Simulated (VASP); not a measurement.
# BaTiO3 (P4mm) in VASP: notebook

BaTiO3 is run at these levels: HSE06; tasks: single point.

Program: VASP 6.6.1. These are calculated values, not measurements. Logs are shortened: lines on timing, memory, paths and dates and some standing lists are left out, and cuts for length are marked.

## Step 1: The cell of the first run

The structure is tetragonal, space group P4mm (No. 99). Conventional cell: a = 4.091 Å, b = 4.091 Å, c = 4.236 Å, α = 90.00°, β = 90.00°, γ = 90.00°. Ba (site symmetry 4mm) has 12 O at 2.84 to 3.05 Å and 8 Ti at 3.54 to 3.63 Å within 3.7 Å. Within 2.5 Å of Ti (site symmetry 4mm) lie 6 O at 1.78 to 2.45 Å. Within 2.7 Å of O (site symmetry 2mm) lie 2 Ti at 2.06 Å. O (site symmetry 4mm) has 2 Ti at 1.78 to 2.45 Å within 2.5 Å.

## Step 2: Single point, HSE06 (strain +3.0%)

Input file POSCAR:

```
BaTiO3
1.0
    4.0912018989      0.0000000000      0.0000000000
    0.0000000000      4.0912018989      0.0000000000
    0.0000000000      0.0000000000      4.2363754999
Ba Ti O
1 1 3
Direct
    0.5000000000      0.5000000000      0.5946603424
    0.0000000000      0.0000000000      0.1111252684
    0.0000000000      0.5000000000      0.0610935939
    0.5000000000      0.0000000000      0.0610935939
    0.0000000000      0.0000000000      0.5320241914
```

Input file INCAR.step1:

```
SYSTEM = BaTiO3
PREC = Accurate
ENCUT = 520
EDIFF = 1E-5
ISMEAR = 0
SIGMA = 0.01
LREAL = .FALSE.
LASPH = .TRUE.
NELM = 80
ALGO = Normal
ISIF = 2
LWAVE = .TRUE.
LCHARG = .FALSE.
GGA = PE
NBANDS = 28
KPAR = 2
```

Input file INCAR.step2:

```
SYSTEM = BaTiO3
PREC = Accurate
ENCUT = 520
EDIFF = 1E-6
ISMEAR = 0
SIGMA = 0.01
LREAL = .FALSE.
LASPH = .TRUE.
NELM = 80
ALGO = Normal
ISIF = 2
LWAVE = .FALSE.
LCHARG = .FALSE.
GGA = PE
LHFCALC = .TRUE.
HFSCREEN = 0.2079
PRECFOCK = Fast
ISTART = 1
NBANDS = 28
KPAR = 2
```

Input file KPOINTS:

```
regular mesh
0
G
  4 4 4
  0 0 0
```

Potentials or basis: VASP PAW PBE potentials, release 64 (Ba_sv, Ti_sv, O).

Command:

```sh
$ cat potpaw_PBE.64/Ba_sv/POTCAR potpaw_PBE.64/Ti_sv/POTCAR potpaw_PBE.64/O/POTCAR > POTCAR
$ cp INCAR.step1 INCAR
$ mpirun -np 2 vasp_std > vasp.out
$ cp INCAR.step2 INCAR
$ mpirun -np 2 vasp_std > vasp.out
```

OUTCAR:

```text
SYSTEM = BaTiO3
   PREC = Accurate
   ENCUT = 520
   EDIFF = 1E-6
   ISMEAR = 0
   LREAL = .FALSE.
   LASPH = .TRUE.
   NELM = 80
   ISIF = 2
   GGA = PE
   LHFCALC = .TRUE.
   HFSCREEN = 0.2079
   PRECFOCK = Fast
   ISTART = 1

 ion  position               nearest neighbor table
   1  0.500  0.500  0.595-   3 2.84   4 2.84   4 2.84   3 2.84   5 2.91   5 2.91   5 2.91   5 2.91
                             3 3.05   4 3.05   3 3.05   4 3.05   2 3.54   2 3.54   2 3.54   2 3.54
   2  0.000  0.000  0.111-   5 1.78   4 2.06   3 2.06   3 2.06   4 2.06   1 3.54   1 3.54   1 3.54
                             1 3.54   1 3.63   1 3.63   1 3.63   1 3.63
   3  0.000  0.500  0.061-   2 2.06   2 2.06   1 2.84   1 2.84   1 3.05   1 3.05
   4  0.500  0.000  0.061-   2 2.06   2 2.06   1 2.84   1 2.84   1 3.05   1 3.05
   5  0.000  0.000  0.532-   2 1.78   1 2.91   1 2.91   1 2.91   1 2.91

  LATTYP: Found a simple tetragonal cell.
 ALAT       =     4.0912018989
 C/A-ratio  =     1.0354843404

  Lattice vectors:

 A1 = (   4.0912018989,   0.0000000000,   0.0000000000)
 A2 = (   0.0000000000,   4.0912018989,   0.0000000000)
 A3 = (   0.0000000000,   0.0000000000,   4.2363754999)

Analysis of symmetry for initial positions (statically):
=====================================================================
 Subroutine PRICEL returns:
 Original cell was already a primitive cell.

 Routine SETGRP: Setting up the symmetry group for a
 simple tetragonal supercell.

 Subroutine GETGRP returns: Found  8 space group operations
 (whereof  8 operations were pure point group operations)
 out of a pool of 16 trial point group operations.

The static configuration has the point symmetry C_4v.

Analysis of symmetry for dynamics (positions and initial velocities):
=====================================================================
 Subroutine PRICEL returns:
 Original cell was already a primitive cell.

 Routine SETGRP: Setting up the symmetry group for a
 simple tetragonal supercell.

 Subroutine GETGRP returns: Found  8 space group operations
 (whereof  8 operations were pure point group operations)
 out of a pool of 16 trial point group operations.

The dynamic configuration has the point symmetry C_4v.

 Subroutine INISYM returns: Found  8 space group operations
 (whereof  8 operations are pure point group operations),
 and found     1 'primitive' translations

----------------------------------------------------------------------------------------

                                     Primitive cell

  volume of cell :      70.9082

  direct lattice vectors                    reciprocal lattice vectors
     4.091201899  0.000000000  0.000000000     0.244426950  0.000000000  0.000000000
     0.000000000  4.091201899  0.000000000     0.000000000  0.244426950  0.000000000
     0.000000000  0.000000000  4.236375500     0.000000000  0.000000000  0.236050841

  length of vectors
     4.091201899  4.091201899  4.236375500     0.244426950  0.244426950  0.236050841

  position of ions in fractional coordinates (direct lattice)
     0.500000000  0.500000000  0.594660342
     0.000000000  0.000000000  0.111125268
     0.000000000  0.500000000  0.061093594
     0.500000000  0.000000000  0.061093594
     0.000000000  0.000000000  0.532024191

  ion indices of the primitive-cell ions
   primitive index   ion index
                 1           1
                 2           2
                 3           3
                 4           4
                 5           5

----------------------------------------------------------------------------------------

 KPOINTS: regular mesh

Automatic generation of k-mesh.
 Grid dimensions read from file:
 generate k-points for:    4    4    4

 Generating k-lattice:

  Cartesian coordinates                     Fractional coordinates (reciprocal lattice)
     0.061106737  0.000000000  0.000000000     0.250000000  0.000000000  0.000000000
     0.000000000  0.061106737  0.000000000     0.000000000  0.250000000  0.000000000
     0.000000000  0.000000000  0.059012710     0.000000000  0.000000000  0.250000000

  Length of vectors
     0.061106737  0.061106737  0.059012710

  Shift w.r.t. Gamma in fractional coordinates (k-lattice)
     0.000000000  0.000000000  0.000000000

 Subroutine IBZKPT returns following result:
 ===========================================

 Found     18 irreducible k-points:

 Following reciprocal coordinates:
            Coordinates               Weight
  0.000000  0.000000  0.000000      1.000000
  0.250000  0.000000  0.000000      4.000000
  0.500000  0.000000  0.000000      2.000000
  0.250000  0.250000  0.000000      4.000000
  0.500000  0.250000  0.000000      4.000000
  0.500000  0.500000  0.000000      1.000000
[... 10 lines left out ...]
  0.500000  0.250000  0.500000      4.000000
  0.500000  0.500000  0.500000      1.000000
   k-points           NKPTS =     18   k-points in BZ     NKDIM =     64   number of bands    NBANDS=     28
   number of dos      NEDOS =    301   number of ions     NIONS =      5
   total plane-waves  NPLWV =  28800
   dimension x,y,z NGX =    30 NGY =   30 NGZ =   32
   dimension x,y,z NGXF=    60 NGYF=   60 NGZF=   64
   ions per type =               1   1   3
   NGX,Y,Z   is equivalent  to a cutoff of  12.19, 12.19, 12.56 a.u.
   NGXF,Y,Z  is equivalent  to a cutoff of  24.38, 24.38, 25.12 a.u.
 SYSTEM =  BaTiO3
   PREC   = accura    normal or accurate (medium, high low for compatibility)
   ISTART =      1    job   : 0-new  1-cont  2-samecut
   ICHARG =      0    charge: 1-file 2-atom 10-const
   ISPIN  =      1    spin polarized calculation?
   LNONCOLLINEAR =      F non collinear calculations
   LSORBIT =      F    spin-orbit coupling
   LASPH  =      T    aspherical Exc in radial PAW
   ENCUT  =  520.0 eV  38.22 Ry    6.18 a.u.   7.61  7.61  7.88*2*pi/ulx,y,z
   NELM   =     80;   NELMIN=  2; NELMDL=  0     # of ELM steps
   EDIFF  = 0.1E-05   stopping-criterion for ELM
   LREAL  =      F    real-space projection
   EDIFFG = 0.1E-04   stopping-criterion for IOM
   NSW    =      0    number of steps for IOM
   IBRION =     -1    ionic relax: 0-MD 1-quasi-New 2-CG
   NFREE  =      0    steps in history (QN), initial steepest desc. (CG)
   ISIF   =      2    stress and relaxation
   ISYM   =      3    0-nonsym 1-usesym 2-fastsym
   POTIM  = 0.5000    time-step for ionic-motion
   TEBEG  =    0.0;   TEEND  =   0.0 temperature during run
   PSTRESS=    0.0 pullay stress
   NELECT =      40.0000    total number of electrons
   NUPDOWN=      -1.0000    fix difference up-down
   EMIN   =  10.00;   EMAX   =-10.00  energy-range for DOS
   EFERMI =   0.00;   METHOD = LEGACY
   ISMEAR =     0;   SIGMA  =   0.01  broadening in eV -4-tet -1-fermi 0-gaus
   EFERMI_NEDOS =   21; number of points for ismear=-14 and -15
   IALGO  =     38    algorithm
   IMIX   =      1    mixing-type and parameters
     AMIX     =   0.40;   BMIX     =  1.00
     AMIX_MAG =   1.60;   BMIX_MAG =  1.00
  volume/ion in A,a.u.               =      14.18        95.70
  Fermi-wavevector in a.u.,A,eV,Ry     =   1.352683  2.556200 24.895282  1.829752
  Thomas-Fermi vector in A             =   2.480001
   LORBIT       =      0    0 simple, 1 ext, 2 COOP (PROOUT), +10 PAW based schemes
   GGA     = PE    functional components
   LHFCALC =     T    Hartree Fock is set to
   PRECFOCK=fast      Normal, Fast or Accurate (Low or Medium for compatibility)
   ENCUT4O =  -1.0   cutoff for four orbital integrals eV
   NKREDX  =     1    reduce k-point grid by
   NKREDY  =     1    reduce k-point grid by
   NKREDZ  =     1    reduce k-point grid by
   AEXX    =    0.2500 exact exchange contribution
   HFSCREEN=    0.2079 screening length (either q_TF or 0.3 A-1)
   HFSCREENC=   0.2079 screening length for correlation (either q_TF or 0.3 A-1)
   ENCUTFOCK=  -1.0 apply spherical cutoff to Coloumb kernel
   IVDW    =     0    specifies the selected vdW correction
   LEPSILON=     F    determine dielectric tensor
   LRPA    =     F    only Hartree local field effects (RPA)
 non-spin polarized calculation
 Gauss-broadening in eV      SIGMA  =   0.01
  energy-cutoff  :      520.00
  volume of cell :       70.91
 maximum number of plane-waves:      1936
  NGX = 18; NGY = 18; NGZ = 18

 number of electron      39.9999993 magnetization

 Free energy of the ion-electron system (eV)
  ---------------------------------------------------
  ext. energy  EPLUGINS =         0.00000000
  ---------------------------------------------------
  free energy    TOTEN  =       -48.24523523 eV

  energy without entropy =      -48.24523523  energy(sigma->0) =      -48.24523523

 E-fermi :   2.3707     XC(G=0):  -8.8135

 val. band max:        2.3105545049   @ k =   0.5000   0.5000   0.5000
 cond. band min:       5.4498574219   @ k =   0.0000   0.0000   0.0000
 fundamental gap:      3.1393029171
 Fermi energy:         2.3707137197

 k-point     1 :       0.0000    0.0000    0.0000
  band No.  band energies     occupation
      1     -58.8917      2.00000
      2     -33.6022      2.00000
      3     -33.3901      2.00000
      4     -33.3901      2.00000
      5     -24.4100      2.00000
      6     -16.2597      2.00000
[... 20 lines left out ...]
     27       8.7312      0.00000
     28       9.8975      0.00000

 k-point     2 :       0.2500    0.0000    0.0000
  band No.  band energies     occupation
      1     -58.8915      2.00000
      2     -33.6012      2.00000
      3     -33.4080      2.00000
      4     -33.3887      2.00000
      5     -24.3659      2.00000
      6     -16.3141      2.00000
[... 20 lines left out ...]
     27       9.6733      0.00000
     28      11.2933      0.00000

 k-point     3 :       0.5000    0.0000    0.0000
  band No.  band energies     occupation
      1     -58.8912      2.00000
      2     -33.6001      2.00000
      3     -33.4259      2.00000
      4     -33.3874      2.00000
      5     -24.3209      2.00000
      6     -16.4039      2.00000
[... 430 lines left out ...]
      3     -33.4224      2.00000
      4     -33.4035      2.00000
      5     -24.2513      2.00000
      6     -15.8304      2.00000
[... 20 lines left out ...]
     27      11.2194      0.00000
     28      11.6762      0.00000

 k-point    18 :       0.5000    0.5000    0.5000
  band No.  band energies     occupation
      1     -58.8904      2.00000
      2     -33.6205      2.00000
      3     -33.4209      2.00000
      4     -33.4209      2.00000
      5     -24.2239      2.00000
      6     -15.7749      2.00000
[... 20 lines left out ...]
     27      10.8442      0.00000
     28      11.3378      0.00000

------------------------ aborting loop because EDIFF is reached ----------------------------------------

  FORCE on cell =-STRESS in cart. coord.  units (eV):
  Direction    XX          YY          ZZ          XY          YZ          ZX
  --------------------------------------------------------------------------------------
  -------------------------------------------------------------------------------------
  Total       -5.4143463     -5.4143463     -3.2205184      0.0000000      0.0000000      0.0000000
  in kB     -122.3377071   -122.3377071    -72.7679421      0.0000000      0.0000000      0.0000000
  external PRESSURE =    -105.8144521 kB  Pullay stress =       0.0000000 kB

 VOLUME and BASIS-vectors are now :
 -----------------------------------------------------------------------------
  energy-cutoff  :      520.00
  volume of cell :       70.91
      direct lattice vectors                 reciprocal lattice vectors
     4.091201899  0.000000000  0.000000000     0.244426950  0.000000000  0.000000000
     0.000000000  4.091201899  0.000000000     0.000000000  0.244426950  0.000000000
     0.000000000  0.000000000  4.236375500     0.000000000  0.000000000  0.236050841

 POSITION                                       TOTAL-FORCE (eV/Angst)
 -----------------------------------------------------------------------------------
      2.04560      2.04560      2.51920        -0.000000     -0.000000     -0.007183
      0.00000      0.00000      0.47077        -0.000000      0.000000      0.285700
      0.00000      2.04560      0.25882        -0.000000     -0.000000      0.023671
      2.04560      0.00000      0.25882         0.000000     -0.000000      0.023671
      0.00000      0.00000      2.25385        -0.000000     -0.000000     -0.325858
 -----------------------------------------------------------------------------------
    total drift:                                0.000000      0.000000     -0.000200

  FREE ENERGIE OF THE ION-ELECTRON SYSTEM (eV)
  ---------------------------------------------------
  free  energy   TOTEN  =       -48.2452352317 eV

  energy  without entropy=      -48.2452352317  energy(sigma->0) =      -48.24523523
```

Wall time 11 min (2 MPI ranks of AMD EPYC 9R45 (Zen 5), shared host); peak memory 0.29 GiB.

What came out:

| Property | Result |
| --- | --- |
| Free energy | -48.2452 eV |
| Pressure | -10.6 GPa |
| Largest force | 0.326 eV/Å |
| Band gap on the k mesh | 3.14 eV (least direct gap 3.68 eV) |

Forces on the atoms (eV/Å):
```
Ba   0.000  0.000 -0.007
Ti   0.000  0.000  0.286
O    0.000  0.000  0.024
O    0.000  0.000  0.024
O    0.000  0.000 -0.326
```

Levels at points of the mesh, in eV from the valence-band top:
```
           k point  band 16  band 17  band 18  band 19  band 20  band 21  band 22  band 23  band 24  band 25
(0.00, 0.00, 0.00)    -2.00    -1.27    -1.08    -0.54    -0.54     3.14     3.89     3.89     5.00     5.49
(0.50, 0.00, 0.00)    -1.91    -1.88    -1.71    -1.61    -1.53     3.93     4.72     4.84     5.28     6.46
(0.50, 0.50, 0.00)    -3.05    -2.37    -1.35    -1.35    -0.06     4.90     4.90     5.25     5.28     8.54
(0.00, 0.00, 0.50)    -2.53    -2.10    -1.90    -0.74    -0.74     3.27     4.93     4.93     5.01     7.05
(0.50, 0.00, 0.50)    -2.51    -2.02    -1.20    -1.10    -0.54     4.78     4.94     5.14     5.78     8.32
(0.50, 0.50, 0.50)    -2.97    -2.74    -0.48    -0.48     0.00     5.37     5.37     5.41     7.12     7.72
```

Caveat: the cell differs from its parent crystal (strain +3.0%); the cell stands under tension; the PAW data sets were made with another functional, which shifts forces and pressure a little; spin-orbit coupling is left out, which moves the levels of the heavy elements. A k mesh can miss the band edges.

(Part 1 of 2 ends here.)
